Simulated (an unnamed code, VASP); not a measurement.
**MgO: VASP beside the unnamed code**

INCAR

```
SYSTEM = MgO
PREC     = Accurate       ! precision mode
ENCUT    = 840            ! plane-wave cutoff, eV
EDIFF    = 1E-6           ! SCF threshold, eV
ISMEAR   = 0              ! smearing method
SIGMA    = 0.05           ! smearing width, eV
LREAL    = .False.        ! projectors in reciprocal space
LASPH    = .True.         ! aspherical terms in the spheres
NELM     = 120            ! most SCF steps
ALGO     = Normal         ! electronic algorithm
ISIF     = 2              ! what is computed and relaxed
LWAVE    = .False.        ! write WAVECAR
LCHARG   = .True.         ! write CHGCAR
GGA      = PE             ! functional
LELF     = .True.         ! ELF
LVHAR    = .True.       
NBANDS   = 15             ! bands
GGA_COMPAT= .False.
```

KPOINTS

```
regular mesh
0
Gamma
  10 10 10
  0 0 0
```

Contents of POSCAR:

```
MgO
1.0
    0.0000000000      2.1351500000      2.1351500000
    2.1351500000      0.0000000000      2.1351500000
    2.1351500000      2.1351500000      0.0000000000
Mg O
1 1
Direct
    0.0000000000      0.0000000000      0.0000000000
    0.5000000000      0.5000000000      0.4668825712
```

Input for the unnamed code:

```yaml
crystal:
  lattice:
    - [0.0, 2.13515, 2.13515]
    - [2.13515, 0.0, 2.13515]
    - [2.13515, 2.13515, 0.0]
  atoms:
    - { symbol: Mg, position: [0.0, 0.0, 0.0] }
    - { symbol: O, position: [0.5, 0.5, 0.4668825712] }
basis:
  ecutwfc: 420
kpoints:
  mp_grid: { grid: [10, 10, 10] }
hamiltonian:
  xc: pbe
scf:
  occupations: { method: gaussian, width: 0.05 }
output:
  forces: true
  stress: true
  eigenvalues: true
```

Change from the starting cell: all O atoms moved -0.100 Å, as atom 2 along Cartesian [1 1 0].

Alike in both runs: task single point; functional PBE; k mesh 10 × 10 × 10; occupations gaussian, width 0.05 eV; no spin polarisation.

|  | VASP | unnamed code |
| --- | --- | --- |
| version | VASP 6.6.1 | unnamed code |
| potentials or method | VASP PAW PBE potentials, release 64 (Mg_sv, O) | scalar-relativistic, plane waves, PAW |
| plane-wave cutoff (eV) | 840 | 420 |
| valence electrons in the cell | 16 | 16 |

```csv
,VASP,unnamed code,unnamed code less VASP
gap on the k mesh at the Fermi level (eV),4.35,4.35,+0.002
least direct gap on the mesh (eV),4.35,4.35,+0.002
pressure (GPa),-0.8,-0.9,-0.03
"traceless stress, the component that is largest in VASP (GPa)",-1.02,-1.01,+0.010
rms of the force components (eV/Å),0.267,0.261,-0.0064
```

Atom by atom the forces differ by 0.006 eV/Å (rms over components).

Run times:

- unnamed code: 2.3 s of wall time on 1 thread of an Intel Xeon Platinum 8488C (Sapphire Rapids), started by `dft run input.yaml --threads 1 --pin off --max-ram 2560MiB --backend cpu --events-out ev --progress --plain --runs-dir out`.

Each time is that of a single run on a shared host, so it is rough. A run may also have computed things that aren't shown. The unnamed code was a development build. These times show the scale of the cost.
